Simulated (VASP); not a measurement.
Wanted: the native input for a VASP 6.6.1 run.

```
Task                   : single point
Functional             : PBE
Potentials or basis    : VASP PAW PBE potentials, release 64 (Er_3, Al, F), 4f in core
Cutoff                 : 600 eV
k mesh                 : 6 × 6 × 2
Occupations            : gaussian, width 0.1 eV
Spin                   : no spin polarisation
Dipole correction      : no
Mended                 : yes
Further INCAR settings : ALGO = Normal; EDIFF = 1e-06; NBANDS = 36
```

The structure of ErAlF2 lies in POSCAR:

```
ErAlF2
1.0
    3.1650116900      0.0000000000      0.0000000000
   -1.5825058400      2.7409805200      0.0000000000
    0.0000000000      0.0000000000     11.8256975100
Er Al F
2 2 4
Direct
    0.0000000000      0.0000000000      0.5000000000
    0.0000000000      0.0000000000      0.0000000000
    0.6666666700      0.3333333300      0.2500000000
    0.3333333300      0.6666666700      0.7500000000
    0.3333333300      0.6666666700      0.4300000100
    0.6666666700      0.3333333300      0.9300000100
    0.3333333300      0.6666666700      0.0699999900
    0.6666666700      0.3333333300      0.5699999900
```

The cell was built from a structure type or drawn by symmetry, and may not be a known phase.

These files were run (other wordings do the same):

INCAR

```
PREC = Accurate
ENCUT = 600
EDIFF = 1E-6
ISMEAR = 0
SIGMA = 0.1
LREAL = F
LASPH = T
NELM = 200
ALGO = Normal
ISIF = 2
LWAVE = F
LCHARG = F
GGA = PE
NBANDS = 36
GGA_COMPAT = F
LMAXMIX = 6
```

KPOINTS

```
regular mesh
0
Gamma
  6 6 2
```

Potentials or basis: VASP PAW PBE potentials, release 64 (Er_3, Al, F), 4f in core.

The run is started by

```bash
$ cat potpaw_PBE.64/Er_3/POTCAR potpaw_PBE.64/Al/POTCAR potpaw_PBE.64/F/POTCAR > POTCAR
$ mpirun -np 1 vasp_std > vasp.out
```

It gave:

The pressure is 65.7 GPa. The largest force is 1.658 eV/Å. The band gap on the k mesh is zero (bands 26 and 27 overlap by 0.19 eV).

Caveat: the k points lie up to 0.38 Å⁻¹ apart; spin-orbit coupling is left out, which moves the levels of the heavy elements; the 4f electrons are frozen in the core, so they carry no moment and show no levels; the run has no spin polarisation; forces of over 1 eV/Å act on the atoms, so gaps and moduli don't describe the material at rest.

Run time: 44 s on 1 thread of AMD EPYC 9R45 96-Core Processor (Zen 5), on a shared host, peak memory 0.25 GiB.
